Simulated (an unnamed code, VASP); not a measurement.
# CdInS3O4: VASP beside the unnamed code

File INCAR:

```
SYSTEM = CdInS3O4
PREC     = Accurate       ! precision mode
ENCUT    = 520            ! plane-wave cutoff, eV
EDIFF    = 1E-6           ! SCF threshold, eV
ISMEAR   = 0              ! smearing method
SIGMA    = 0.1            ! smearing width, eV
LREAL    = .FALSE.        ! projectors in reciprocal space
LASPH    = .TRUE.         ! aspherical terms in the spheres
NELM     = 80             ! most SCF steps
ALGO     = Normal         ! electronic algorithm
ISIF     = 2              ! what is computed and relaxed
LWAVE    = .FALSE.        ! write WAVECAR
LCHARG   = .FALSE.        ! write CHGCAR
GGA      = PE             ! functional
NBANDS   = 44             ! bands
```

The input KPOINTS:

```
Automatic mesh
0
G
  4 4 4
  0 0 0
```

File POSCAR:

```
CdInS3O4
1.0
    5.5863515300      0.0000000000      0.0000000000
    0.0000000000      5.5863515300      0.0000000000
    0.0000000000      0.0000000000      5.5863515300
Cd In S O
1 1 3 4
Direct
    0.0000000000      0.0000000000      0.0000000000
    0.5000000000      0.5000000000      0.5000000000
    0.0000000000      0.5000000000      0.0000000000
    0.0000000000      0.0000000000      0.5000000000
    0.5000000000      0.0000000000      0.0000000000
    0.2247910100      0.2247910100      0.2247910100
    0.7752089900      0.7752089900      0.2247910100
    0.2247910100      0.7752089900      0.7752089900
    0.7752089900      0.2247910100      0.7752089900
```

Input for the unnamed code:

```yaml
crystal:
  lattice:
    - [5.58635153, 0.0, 0.0]
    - [0.0, 5.58635153, 0.0]
    - [0.0, 0.0, 5.58635153]
  atoms:
    - { symbol: Cd, position: [0.0, 0.0, 0.0] }
    - { symbol: In, position: [0.5, 0.5, 0.5] }
    - { symbol: S, position: [0.0, 0.5, 0.0] }
    - { symbol: S, position: [0.0, 0.0, 0.5] }
    - { symbol: S, position: [0.5, 0.0, 0.0] }
    - { symbol: O, position: [0.22479101, 0.22479101, 0.22479101] }
    - { symbol: O, position: [0.77520899, 0.77520899, 0.22479101] }
    - { symbol: O, position: [0.22479101, 0.77520899, 0.77520899] }
    - { symbol: O, position: [0.77520899, 0.22479101, 0.77520899] }
basis:
  ecutwfc: 420
kpoints:
  mp_grid: { grid: [4, 4, 4] }
hamiltonian:
  xc: pbe
scf:
  occupations: { method: gaussian, width: 0.1 }
  lower_state_search: "off"
output:
  forces: true
  stress: true
  eigenvalues: true
```

Change from the starting cell: species swapped into the KTiCu3Se4 type (P-43m, No. 215).

Alike in both runs: task single point; functional PBE; k mesh 4 × 4 × 4; occupations gaussian, width 0.1 eV; no spin polarisation.

```csv
,VASP,unnamed code
version,VASP 6.6.1,unnamed code
potentials or method,"VASP PAW PBE potentials, release 64 (Cd, In_d, S, O)","scalar-relativistic, plane waves, PAW"
plane-wave cutoff (eV),520,420
valence electrons in the cell,67,75
```

The unnamed code gave:

```
gap on the k mesh at the Fermi level (eV) : none
pressure (GPa)                            : 1.4
rms of the force components (eV/Å)        : 0.032
```

Task: What did VASP give for the same quantities?

Result: gap on the k mesh at the Fermi level (eV): none; pressure (GPa): 1.6; rms of the force components (eV/Å): 0.075.

Atom by atom the forces differ by 0.043 eV/Å (rms over components). A gap of «none» marks a metal or a gap that the smearing closes. With one functional, cell and mesh, what is left measures potentials, basis and numerics. VASP's potentials hold 67 valence electrons a cell and the unnamed code's 75, so a difference there can come from the potentials and not from the codes.

How long it took:

- unnamed code: 8.9 s of wall time on 1 thread of an Arm Neoverse V1, started by `dft run input.yaml --threads 1 --pin off --max-ram 2560MiB --backend cpu --events-out ev --progress --plain --runs-dir out`.

Each time is that of a single run on a shared host, so it is rough. A time includes anything else that the run computed. The unnamed code was a development build. These times show the scale of the cost.
